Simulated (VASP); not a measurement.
# BePbBr6 (P-1) in VASP: single point with PBEsol

Aim: the single point of BePbBr6 with PBEsol.

Program: VASP 6.6.1. These are calculated values, not measurements. Logs are shortened: lines on timing, memory, paths and dates and some standing lists are left out, and cuts for length are marked.

### Step 1. The cell of the first run

The typed cell holds 8 atoms: a = 6.486 Å, b = 6.482 Å, c = 6.926 Å, α = 62.10°, β = 89.99°, γ = 60.01°.

### Step 2. Single point, PBEsol

The input, INCAR:

```
PREC     = Accurate       # precision mode
ENCUT    = 600            # plane-wave cutoff, eV
EDIFF    = 1E-6           # SCF threshold, eV
ISMEAR   = -1             # smearing method
SIGMA    = 0.03           # smearing width, eV
LREAL    = False          # projectors in reciprocal space
LASPH    = True           # aspherical terms in the spheres
NELM     = 120            # most SCF steps
ALGO     = Normal         # electronic algorithm
ISIF     = 2              # what is computed and relaxed
LWAVE    = False          # write WAVECAR
LCHARG   = False          # write CHGCAR
GGA      = PS             # functional
NBANDS   = 39             # bands
GGA_COMPAT= False
```

The input, KPOINTS:

```
regular mesh
0
Gamma
  4 4 4
```

The input, POSCAR:

```
BePbBr6
1.0
    6.4859696729      0.0560338756     -0.0481707760
    3.1924459075      5.6406802594      0.1040841263
    0.0140418880      3.6080406202      5.9122679416
Be Pb Br
1 1 6
Direct
    0.5000000000      0.0000000000      0.5000000000
    0.0000000000      0.0000000000      0.0000000000
    0.1072797949      0.1646596023      0.2732724367
    0.8927202051      0.8353403977      0.7267275633
    0.2718516409      0.1661812327      0.7266753037
    0.7281483591      0.8338187673      0.2733246963
    0.4379638431      0.4547875623      0.2732384759
    0.5620361569      0.5452124377      0.7267615241
```

Potentials or basis: VASP PAW PBE potentials, release 64 (Be, Pb_d, Br).

Launch:

```bash
$ cat potpaw_PBE.64/Be/POTCAR potpaw_PBE.64/Pb_d/POTCAR potpaw_PBE.64/Br/POTCAR > POTCAR
$ mpirun -np 1 vasp_std > vasp.out
```

OUTCAR:

```text
PREC = Accurate
   ENCUT = 600
   EDIFF = 1E-6
   ISMEAR = -1
   LREAL = False
   LASPH = True
   NELM = 120
   ISIF = 2
   GGA = PS

 ion  position               nearest neighbor table
   1  0.500  0.000  0.500-   7 2.41   8 2.41   5 2.41   6 2.41   3 2.41   4 2.41
   2  0.000  0.000  0.000-   3 2.80   4 2.80   5 2.80   6 2.80   8 2.80   7 2.80
   3  0.107  0.165  0.273-   1 2.41   2 2.80
   4  0.893  0.835  0.727-   1 2.41   2 2.80
   5  0.272  0.166  0.727-   1 2.41   2 2.80
   6  0.728  0.834  0.273-   1 2.41   2 2.80
   7  0.438  0.455  0.273-   1 2.41   2 2.80
   8  0.562  0.545  0.727-   1 2.41   2 2.80

  LATTYP: Found a triclinic cell.
 ALAT       =     6.4822695228
 B/A-ratio  =     1.0006357437
 C/A-ratio  =     1.0684929369
 COS(alpha) =     0.0001880680
 COS(beta)  =     0.4679954871
 COS(gamma) =     0.4998548442

  Lattice vectors:

 A1 = (  -3.1924459075,  -5.6406802594,  -0.1040841263)
 A2 = (  -6.4859696729,  -0.0560338756,   0.0481707760)
 A3 = (  -0.0140418880,  -3.6080406202,  -5.9122679416)

Analysis of symmetry for initial positions (statically):
=====================================================================
 Subroutine PRICEL returns:
 Original cell was already a primitive cell.

 Routine SETGRP: Setting up the symmetry group for a
 triclinic supercell.

 Subroutine GETGRP returns: Found  2 space group operations
 (whereof  2 operations were pure point group operations)
 out of a pool of  2 trial point group operations.

The static configuration has the point symmetry S_2 .

Analysis of symmetry for dynamics (positions and initial velocities):
=====================================================================
 Subroutine PRICEL returns:
 Original cell was already a primitive cell.

 Routine SETGRP: Setting up the symmetry group for a
 triclinic supercell.

 Subroutine GETGRP returns: Found  2 space group operations
 (whereof  2 operations were pure point group operations)
 out of a pool of  2 trial point group operations.

The dynamic configuration has the point symmetry S_2 .

 Subroutine INISYM returns: Found  2 space group operations
 (whereof  2 operations are pure point group operations),
 and found     1 'primitive' translations

[... 102 lines left out ...]
   LSORBIT =      F    spin-orbit coupling
   LASPH  =      T    aspherical Exc in radial PAW
   ENCUT  =  600.0 eV  44.10 Ry    6.64 a.u.  12.95 12.95 13.83*2*pi/ulx,y,z
   NELM   =    120;   NELMIN=  2; NELMDL= -5     # of ELM steps
   EDIFF  = 0.1E-05   stopping-criterion for ELM
   LREAL  =      F    real-space projection
   EDIFFG = 0.1E-04   stopping-criterion for IOM
   NSW    =      0    number of steps for IOM
   IBRION =     -1    ionic relax: 0-MD 1-quasi-New 2-CG
   NFREE  =      0    steps in history (QN), initial steepest desc. (CG)
   ISIF   =      2    stress and relaxation
   ISYM   =      2    0-nonsym 1-usesym 2-fastsym
   POTIM  = 0.5000    time-step for ionic-motion
   TEBEG  =    0.0;   TEEND  =   0.0 temperature during run
   PSTRESS=    0.0 pullay stress
   NELECT =      58.0000    total number of electrons
   NUPDOWN=      -1.0000    fix difference up-down
   EMIN   =  10.00;   EMAX   =-10.00  energy-range for DOS
   EFERMI =   0.00;   METHOD = LEGACY
   ISMEAR =    -1;   SIGMA  =   0.03  broadening in eV -4-tet -1-fermi 0-gaus
   EFERMI_NEDOS =   21; number of points for ismear=-14 and -15
   IALGO  =     38    algorithm
   IMIX   =      4    mixing-type and parameters
     AMIX     =   0.40;   BMIX     =  1.00
     AMIX_MAG =   1.60;   BMIX_MAG =  1.00
  volume/ion in A,a.u.               =      26.53       179.05
  Fermi-wavevector in a.u.,A,eV,Ry     =   1.062339  2.007529 15.355041  1.128564
  Thomas-Fermi vector in A             =   2.197786
   LORBIT       =      0    0 simple, 1 ext, 2 COOP (PROOUT), +10 PAW based schemes
   GGA     = PS    functional components
   LHFCALC =     F    Hartree Fock is set to
   AEXX    =    0.0000 exact exchange contribution
   IVDW    =     0    specifies the selected vdW correction
   LEPSILON=     F    determine dielectric tensor
   LRPA    =     F    only Hartree local field effects (RPA)
 non-spin polarized calculation
  energy-cutoff  :      600.00
  volume of cell :      212.26
 maximum number of plane-waves:      7100
 NGX is ok and might be reduce to    54

 number of electron      57.9999999 magnetization

 Free energy of the ion-electron system (eV)
  ---------------------------------------------------
  ext. energy  EPLUGINS =         0.00000000
  ---------------------------------------------------
  free energy    TOTEN  =       -22.84448310 eV

  energy without entropy =      -22.84277422  energy(sigma->0) =      -22.84362866

 E-fermi :   1.6560     XC(G=0):  -9.0803

 val. band max:        1.6041107453   @ k =   0.0000   0.0000   0.0000
 cond. band min:       1.6977220265   @ k =   0.0000   0.0000   0.5000
 fundamental gap:      0.0936112811
 Fermi energy:         1.6560254364

 k-point     1 :       0.0000    0.0000    0.0000
  band No.  band energies     occupation
      1     -14.9528      2.00000
      2     -14.9523      2.00000
      3     -14.7580      2.00000
      4     -14.7578      2.00000
      5     -14.7494      2.00000
      6     -13.2971      2.00000
[... 997 lines left out ...]
     38       9.3469      0.00000
     39       9.7546      0.00000

 [... further k-points ...]
[... 5 lines left out ...]
  --------------------------------------------------------------------------------------
  -------------------------------------------------------------------------------------
  Total        0.0600532      0.0693341      0.0608912      0.0067063      0.0042550     -0.0038495
  in kB        0.4532978      0.5233526      0.4596232      0.0506210      0.0321182     -0.0290570
  external PRESSURE =       0.4787579 kB  Pullay stress =       0.0000000 kB

 VOLUME and BASIS-vectors are now :
 -----------------------------------------------------------------------------
  energy-cutoff  :      600.00
  volume of cell :      212.26
      direct lattice vectors                 reciprocal lattice vectors
     6.485969673  0.056033876 -0.048170776     0.155347381 -0.088916146  0.053893311
     3.192445907  5.640680259  0.104084126    -0.002379605  0.180664692 -0.110247394
     0.014041888  3.608040620  5.912267942     0.001307600 -0.003905014  0.171519812

 POSITION                                       TOTAL-FORCE (eV/Angst)
 -----------------------------------------------------------------------------------
      3.25001      1.83204      2.93205         0.000000      0.000000      0.000000
      0.00000      0.00000      0.00000         0.000000      0.000000      0.000000
      1.22532      1.92078      1.62763        -0.002522      0.004935      0.000350
      8.46714      7.38397      4.34055         0.002522     -0.004935     -0.000350
      2.30395      3.57448      4.30050         0.003557      0.004694      0.000069
      7.38851      5.73027      1.66768        -0.003557     -0.004694     -0.000069
      4.29634      3.57571      1.64170         0.004891      0.000659     -0.000291
      5.39612      5.72905      4.32648        -0.004891     -0.000659      0.000291
 -----------------------------------------------------------------------------------
    total drift:                                0.000000      0.000000      0.000000

  FREE ENERGIE OF THE ION-ELECTRON SYSTEM (eV)
  ---------------------------------------------------
  free  energy   TOTEN  =       -22.8444831024 eV

  energy  without entropy=      -22.8427742207  energy(sigma->0) =      -22.84362866
```

It took 8.7 min on 1 thread of Intel Xeon 8481C, shared host; peak memory 0.61 GiB.

What came out:

| Property | Result |
| --- | --- |
| Free energy | -22.8445 eV |
| Pressure | 0.0 GPa |
| Largest force | 0.006 eV/Å |
| Band gap on the k mesh | 0.09 eV (least direct gap 0.16 eV) |

Forces on the atoms (eV/Å):
```
Be   0.000  0.000  0.000
Pb   0.000  0.000  0.000
Br  -0.003  0.005  0.000
Br   0.003 -0.005  0.000
Br   0.004  0.005  0.000
Br  -0.004 -0.005  0.000
Br   0.005  0.001  0.000
Br  -0.005 -0.001  0.000
```

Caveat: the PAW data sets were made with another functional, which shifts forces and pressure a little; spin-orbit coupling is left out, which moves the levels of the heavy elements. A k mesh can miss the band edges.
